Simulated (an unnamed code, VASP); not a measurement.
# Two plane-wave programs on BeHgF3

```
Be Hg F
1.0
     3.89983    0.00000    0.00000
     0.00000    3.89983    0.00000
     0.00000    0.00000    3.89983
Be Hg F
1 1 3
Direct
  0.00000 0.00000 0.00000
  0.50000 0.50000 0.50000
  0.00000 0.50000 0.50000
  0.50000 0.00000 0.50000
  0.50000 0.50000 0.00000
```

Alike in both runs: task single point; functional PBE; k mesh 9 × 9 × 9; no spin polarisation.

|  | VASP | unnamed code |
| --- | --- | --- |
| version | VASP 6.6.1 | unnamed code |
| potentials or method | VASP PAW PBE potentials, release 64 (Be, Hg, F) | PAW plane waves |
| plane-wave cutoff (eV) | 600 | 420 |
| occupations | fermi-dirac, width 0.1 eV | fermi-dirac |
| valence electrons in the cell | 35 | 43 |

|  | VASP | unnamed code | unnamed code less VASP |
| --- | --- | --- | --- |
| pressure (GPa) | 68.6 | 64.8 | -3.83 |

Both programs put the cell under a high pressure, so it lies far from rest at this level. VASP's potentials hold 35 valence electrons a cell and the unnamed code's 43, so a difference there can come from the potentials and not from the codes.

Spin-orbit coupling is off throughout.
